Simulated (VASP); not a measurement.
# Si (Fd-3m) in VASP: single point with PBEsol

Aim: the single point of Si with PBEsol.

Program: VASP 6.6.1. These are calculated values, not measurements. Logs are shortened: lines on timing, memory, paths and dates and some standing lists are left out, and cuts for length are marked.

## 1. The cell of the first run

It takes space group Fd-3m (No. 227, cubic). Conventional cell: a = 5.434 Å, b = 5.434 Å, c = 5.434 Å, α = 90.00°, β = 90.00°, γ = 90.00°. Si (site symmetry -43m) has 4 Si at 2.35 Å within 3.1 Å.

## 2. Single point, PBEsol

Input file INCAR:

```
PREC     = Accurate       # precision mode
ENCUT    = 500            # plane-wave cutoff, eV
EDIFF    = 1E-6           # SCF threshold, eV
ISMEAR   = 0              # smearing method
SIGMA    = 0.02           # smearing width, eV
LREAL    = False          # projectors in reciprocal space
LASPH    = True           # aspherical terms in the spheres
NELM     = 120            # most SCF steps
ALGO     = Normal         # electronic algorithm
ISIF     = 2              # what is computed and relaxed
LWAVE    = False          # write WAVECAR
LCHARG   = False          # write CHGCAR
GGA      = PS             # functional
NBANDS   = 11             # bands
GGA_COMPAT= False
```

Input file KPOINTS:

```
regular mesh
0
Gamma
  12 12 12
```

Input file POSCAR:

```
Si
1.0
    0.0000000000      2.7168357338      2.7168357338
    2.7168357338      0.0000000000      2.7168357338
    2.7168357338      2.7168357338      0.0000000000
Si
2
Direct
    0.5000000000      0.5000000000      0.5000000000
    0.7500000000      0.7500000000      0.7500000000
```

Potentials or basis: VASP PAW PBE potentials, release 64 (Si).

Run with:

```bash
cat potpaw_PBE.64/Si/POTCAR > POTCAR
mpirun -np 1 vasp_std > vasp.out
```

OUTCAR:

```text
PREC = Accurate
   ENCUT = 500
   EDIFF = 1E-6
   ISMEAR = 0
   LREAL = False
   LASPH = True
   NELM = 120
   ISIF = 2
   GGA = PS

 ion  position               nearest neighbor table
   1  0.500  0.500  0.500-   2 2.35   2 2.35   2 2.35   2 2.35
   2  0.750  0.750  0.750-   1 2.35   1 2.35   1 2.35   1 2.35

  LATTYP: Found a face centered cubic cell.
 ALAT       =     5.4336714676

  Lattice vectors:

 A1 = (   0.0000000000,   2.7168357338,   2.7168357338)
 A2 = (   2.7168357338,   0.0000000000,   2.7168357338)
 A3 = (   2.7168357338,   2.7168357338,   0.0000000000)

Analysis of symmetry for initial positions (statically):
=====================================================================
 Subroutine PRICEL returns:
 Original cell was already a primitive cell.

 Routine SETGRP: Setting up the symmetry group for a
 face centered cubic supercell.

 Subroutine GETGRP returns: Found 48 space group operations
 (whereof 24 operations were pure point group operations)
 out of a pool of 48 trial point group operations.

The static configuration has the point symmetry T_d .
 The point group associated with its full space group is O_h .

Analysis of symmetry for dynamics (positions and initial velocities):
=====================================================================
 Subroutine PRICEL returns:
 Original cell was already a primitive cell.

 Routine SETGRP: Setting up the symmetry group for a
 face centered cubic supercell.

 Subroutine GETGRP returns: Found 48 space group operations
 (whereof 24 operations were pure point group operations)
 out of a pool of 48 trial point group operations.

The dynamic configuration has the point symmetry T_d .
 The point group associated with its full space group is O_h .

 Subroutine INISYM returns: Found 48 space group operations
 (whereof 24 operations are pure point group operations),
 and found     1 'primitive' translations

----------------------------------------------------------------------------------------

                                     Primitive cell

  volume of cell :      40.1070

  direct lattice vectors                    reciprocal lattice vectors
     0.000000000  2.716835734  2.716835734    -0.184037626  0.184037626  0.184037626
     2.716835734  0.000000000  2.716835734     0.184037626 -0.184037626  0.184037626
     2.716835734  2.716835734  0.000000000     0.184037626  0.184037626 -0.184037626

  length of vectors
     3.842185941  3.842185941  3.842185941     0.318762520  0.318762520  0.318762520

  position of ions in fractional coordinates (direct lattice)
     0.500000000  0.500000000  0.500000000
     0.750000000  0.750000000  0.750000000

  ion indices of the primitive-cell ions
   primitive index   ion index
                 1           1
                 2           2

----------------------------------------------------------------------------------------

 KPOINTS: regular mesh

Automatic generation of k-mesh.
 Grid dimensions read from file:
 generate k-points for:   12   12   12

 Generating k-lattice:

  Cartesian coordinates                     Fractional coordinates (reciprocal lattice)
    -0.015336469  0.015336469  0.015336469     0.083333333  0.000000000  0.000000000
     0.015336469 -0.015336469  0.015336469     0.000000000  0.083333333  0.000000000
     0.015336469  0.015336469 -0.015336469     0.000000000  0.000000000  0.083333333

  Length of vectors
     0.026563543  0.026563543  0.026563543

  Shift w.r.t. Gamma in fractional coordinates (k-lattice)
     0.000000000  0.000000000  0.000000000

 Subroutine IBZKPT returns following result:
 ===========================================

 Found     72 irreducible k-points:

 Following reciprocal coordinates:
            Coordinates               Weight
  0.000000  0.000000  0.000000      1.000000
  0.083333  0.000000  0.000000      8.000000
  0.166667  0.000000  0.000000      8.000000
  0.250000  0.000000  0.000000      8.000000
  0.333333  0.000000  0.000000      8.000000
  0.416667  0.000000  0.000000      8.000000
[... 16 lines left out ...]
  0.500000  0.166667  0.000000     24.000000
 -0.416667  0.166667  0.000000     24.000000
 [... further k-points ...]
   k-points           NKPTS =     72   k-points in BZ     NKDIM =     72   number of bands    NBANDS=     11
   number of dos      NEDOS =    301   number of ions     NIONS =      2
   total plane-waves  NPLWV =  21952
   dimension x,y,z NGX =    28 NGY =   28 NGZ =   28
   dimension x,y,z NGXF=    56 NGYF=   56 NGZF=   56
   ions per type =               2
   NGX,Y,Z   is equivalent  to a cutoff of  12.12, 12.12, 12.12 a.u.
   NGXF,Y,Z  is equivalent  to a cutoff of  24.23, 24.23, 24.23 a.u.
 SYSTEM =  unknown system
   PREC   = accura    normal or accurate (medium, high low for compatibility)
   ISTART =      0    job   : 0-new  1-cont  2-samecut
   ICHARG =      2    charge: 1-file 2-atom 10-const
   ISPIN  =      1    spin polarized calculation?
   LNONCOLLINEAR =      F non collinear calculations
   LSORBIT =      F    spin-orbit coupling
   LASPH  =      T    aspherical Exc in radial PAW
   ENCUT  =  500.0 eV  36.75 Ry    6.06 a.u.   7.01  7.01  7.01*2*pi/ulx,y,z
   NELM   =    120;   NELMIN=  2; NELMDL= -5     # of ELM steps
   EDIFF  = 0.1E-05   stopping-criterion for ELM
   LREAL  =      F    real-space projection
   EDIFFG = 0.1E-04   stopping-criterion for IOM
   NSW    =      0    number of steps for IOM
   IBRION =     -1    ionic relax: 0-MD 1-quasi-New 2-CG
   NFREE  =      0    steps in history (QN), initial steepest desc. (CG)
   ISIF   =      2    stress and relaxation
   ISYM   =      2    0-nonsym 1-usesym 2-fastsym
   POTIM  = 0.5000    time-step for ionic-motion
   TEBEG  =    0.0;   TEEND  =   0.0 temperature during run
   PSTRESS=    0.0 pullay stress
   NELECT =       8.0000    total number of electrons
   NUPDOWN=      -1.0000    fix difference up-down
   EMIN   =  10.00;   EMAX   =-10.00  energy-range for DOS
   EFERMI =   0.00;   METHOD = LEGACY
   ISMEAR =     0;   SIGMA  =   0.02  broadening in eV -4-tet -1-fermi 0-gaus
   EFERMI_NEDOS =   21; number of points for ismear=-14 and -15
   IALGO  =     38    algorithm
   IMIX   =      4    mixing-type and parameters
     AMIX     =   0.40;   BMIX     =  1.00
     AMIX_MAG =   1.60;   BMIX_MAG =  1.00
  volume/ion in A,a.u.               =      20.05       135.33
  Fermi-wavevector in a.u.,A,eV,Ry     =   0.956529  1.807578 12.448618  0.914948
  Thomas-Fermi vector in A             =   2.085465
   LORBIT       =      0    0 simple, 1 ext, 2 COOP (PROOUT), +10 PAW based schemes
   GGA     = PS    functional components
   LHFCALC =     F    Hartree Fock is set to
   AEXX    =    0.0000 exact exchange contribution
   IVDW    =     0    specifies the selected vdW correction
   LEPSILON=     F    determine dielectric tensor
   LRPA    =     F    only Hartree local field effects (RPA)
 non-spin polarized calculation
 Gauss-broadening in eV      SIGMA  =   0.02
  energy-cutoff  :      500.00
  volume of cell :       40.11
 maximum number of plane-waves:      1036
   NGX = 13   NGY = 13   NGZ = 13

 number of electron       8.0000001 magnetization

 Free energy of the ion-electron system (eV)
  ---------------------------------------------------
  ext. energy  EPLUGINS =         0.00000000
  ---------------------------------------------------
  free energy    TOTEN  =       -11.49329015 eV

  energy without entropy =      -11.49329015  energy(sigma->0) =      -11.49329015

 E-fermi :   5.9326     XC(G=0):  -9.5475

 val. band max:        5.7731250539   @ k =   0.0000   0.0000   0.0000
 cond. band min:       6.2325638380   @ k =   0.4167   0.4167   0.0000
 fundamental gap:      0.4594387841
 Fermi energy:         5.9326256057

 k-point     1 :       0.0000    0.0000    0.0000
  band No.  band energies     occupation
      1      -6.2059      2.00000
      2       5.7731      2.00000
      3       5.7731      2.00000
      4       5.7731      2.00000
      5       8.2899      0.00000
      6       8.2899      0.00000
      7       8.2899      0.00000
      8       9.0786      0.00000
      9      13.4608      0.00000
     10      13.4608      0.00000
     11      13.4769      0.00000

 k-point     2 :       0.0833    0.0000    0.0000
  band No.  band energies     occupation
      1      -6.1147      2.00000
      2       4.9052      2.00000
      3       5.6276      2.00000
      4       5.6276      2.00000
      5       8.3268      0.00000
      6       8.5033      0.00000
      7       8.5033      0.00000
      8       9.7465      0.00000
      9      13.1783      0.00000
     10      13.1783      0.00000
     11      13.8721      0.00000

 k-point     3 :       0.1667    0.0000    0.0000
  band No.  band energies     occupation
      1      -5.8438      2.00000
      2       3.3754      2.00000
      3       5.3188      2.00000
      4       5.3188      2.00000
      5       8.0580      0.00000
      6       8.9403      0.00000
      7       8.9403      0.00000
      8      11.1639      0.00000
      9      12.7972      0.00000
     10      12.7972      0.00000
     11      14.6364      0.00000

 k-point     4 :       0.2500    0.0000    0.0000
  band No.  band energies     occupation
      1      -5.4039      2.00000
      2       1.8240      2.00000
      3       5.0088      2.00000
      4       5.0088      2.00000
      5       7.7289      0.00000
      6       9.2301      0.00000
      7       9.2301      0.00000
      8      12.6079      0.00000
      9      12.9036      0.00000
     10      12.9036      0.00000
     11      14.5521      0.00000

 k-point     5 :       0.3333    0.0000    0.0000
  band No.  band energies     occupation
      1      -4.8242      2.00000
      2       0.4120      2.00000
      3       4.7685      2.00000
      4       4.7685      2.00000
      5       7.4599      0.00000
      6       9.2222      0.00000
      7       9.2222      0.00000
      8      13.4765      0.00000
      9      13.6969      0.00000
     10      13.6969      0.00000
     11      14.7363      0.00000
[... 211 lines left out ...]
 k-point    21 :       0.3333    0.1667    0.0000
  band No.  band energies     occupation
      1      -4.9028      2.00000
      2       1.3227      2.00000
      3       3.7581      2.00000
      4       4.0136      2.00000
      5       7.6541      0.00000
      6       9.7618      0.00000
      7      10.2254      0.00000
      8      10.8025      0.00000
      9      14.7970      0.00000
     10      14.8473      0.00000
     11      16.0106      0.00000

 k-point    22 :       0.4167    0.1667    0.0000
  band No.  band energies     occupation
      1      -4.2918      2.00000
      2       0.0815      2.00000
      3       3.3154      2.00000
      4       3.9306      2.00000
      5       7.6935      0.00000
      6       9.9716      0.00000
      7      10.6144      0.00000
      8      10.7363      0.00000
      9      15.5064      0.00000
     10      15.9143      0.00000
     11      16.5238      0.00000

 k-point    23 :       0.5000    0.1667    0.0000
  band No.  band energies     occupation
      1      -3.7031      2.00000
      2      -0.8598      2.00000
      3       2.9685      2.00000
      4       3.9860      2.00000
      5       7.7241      0.00000
      6       9.8202      0.00000
      7      10.3367      0.00000
      8      12.1116      0.00000
      9      15.0460      0.00000
     10      16.1957      0.00000
     11      17.4212      0.00000

 k-point    24 :      -0.4167    0.1667    0.0000
  band No.  band energies     occupation
      1      -3.5868      2.00000
      2      -1.0217      2.00000
      3       2.7523      2.00000
      4       4.1721      2.00000
      5       7.8727      0.00000
      6       9.7674      0.00000
      7      10.1086      0.00000
      8      13.6607      0.00000
      9      14.2187      0.00000
     10      14.4974      0.00000
     11      16.7855      0.00000

 [... further k-points ...]

------------------------ aborting loop because EDIFF is reached ----------------------------------------

  FORCE on cell =-STRESS in cart. coord.  units (eV):
  Direction    XX          YY          ZZ          XY          YZ          ZX
  --------------------------------------------------------------------------------------
  -------------------------------------------------------------------------------------
  Total        0.0268954      0.0268954      0.0268954     -0.0000000      0.0000000     -0.0000000
  in kB        1.0744057      1.0744057      1.0744057     -0.0000000      0.0000000     -0.0000000
  external PRESSURE =       1.0744057 kB  Pullay stress =       0.0000000 kB

 VOLUME and BASIS-vectors are now :
 -----------------------------------------------------------------------------
  energy-cutoff  :      500.00
  volume of cell :       40.11
      direct lattice vectors                 reciprocal lattice vectors
     0.000000000  2.716835734  2.716835734    -0.184037626  0.184037626  0.184037626
     2.716835734  0.000000000  2.716835734     0.184037626 -0.184037626  0.184037626
     2.716835734  2.716835734  0.000000000     0.184037626  0.184037626 -0.184037626

 POSITION                                       TOTAL-FORCE (eV/Angst)
 -----------------------------------------------------------------------------------
      2.71684      2.71684      2.71684         0.000000      0.000000      0.000000
      4.07525      4.07525      4.07525        -0.000000     -0.000000     -0.000000
 -----------------------------------------------------------------------------------
    total drift:                                0.000000      0.000000     -0.000000

  FREE ENERGIE OF THE ION-ELECTRON SYSTEM (eV)
  ---------------------------------------------------
  free  energy   TOTEN  =       -11.4932901494 eV

  energy  without entropy=      -11.4932901494  energy(sigma->0) =      -11.49329015
```

Wall time 26 s (1 thread of AMD EPYC 7R43 (Zen 3), shared host); peak memory 0.12 GiB.

What came out:

```yaml
Free_energy: -11.4933 eV
Pressure: 0.1 GPa
Band_gap_on_the_k_mesh: 0.46 eV (least direct gap 2.52 eV)
```

Levels at points of the mesh, in eV from the valence-band top:
| k point | band 1 | band 2 | band 3 | band 4 | band 5 | band 6 | band 7 | band 8 |
| --- | --- | --- | --- | --- | --- | --- | --- | --- |
| (0.00, 0.00, 0.00) | -11.98 | 0.00 | 0.00 | 0.00 | 2.52 | 2.52 | 2.52 | 3.31 |
| (0.50, 0.00, 0.00) | -9.63 | -7.01 | -1.20 | -1.20 | 1.46 | 3.27 | 3.27 | 7.51 |
| (0.50, 0.50, 0.00) | -7.82 | -7.82 | -2.87 | -2.87 | 0.59 | 0.59 | 10.05 | 10.05 |

Caveat: the PAW data sets were made with another functional, which shifts forces and pressure a little. A k mesh can miss the band edges.
